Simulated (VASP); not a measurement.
Hf, 1 atom in the cell. The structure is cubic, space group Fm-3m (No. 225). The conventional cell has a = 4.558 Å, b = 4.558 Å, c = 4.558 Å, α = 90.00°, β = 90.00°, γ = 90.00°. Hf (site symmetry m-3m) has 12 Hf at 3.22 Å within 4.2 Å.  This cell differs from its parent crystal: volume scaled by 1.05.

| Property | Result |
| --- | --- |
| Program | VASP 6.6.1 |
| Task | single point |
| Functional | PBE |
| Potentials or basis | VASP PAW PBE potentials, release 64 (Hf_pv) |
| Cutoff | 520 eV |
| k mesh | 13 × 13 × 13 |
| Occupations | fermi-dirac, width 0.05 eV |
| Spin | no spin polarisation |
| Dipole correction | no |
| Further INCAR settings | ALGO = Normal; EDIFF = 1e-06; NBANDS = 11 |

Potentials or basis: VASP PAW PBE potentials, release 64 (Hf_pv).

Run with:

```sh
$ cat potpaw_PBE.64/Hf_pv/POTCAR > POTCAR
$ mpirun -np 1 vasp_std > vasp.out
```

Hardware: 1 thread of Intel(R) Xeon(R) Platinum 8488C (Sapphire Rapids) (shared host).

Estimate the wall time of this run.

Wall time 9.2 s on 1 thread of Intel(R) Xeon(R) Platinum 8488C (Sapphire Rapids) (shared host), peak memory 0.15 GiB. Counts: scf iterations 11, k points 84.
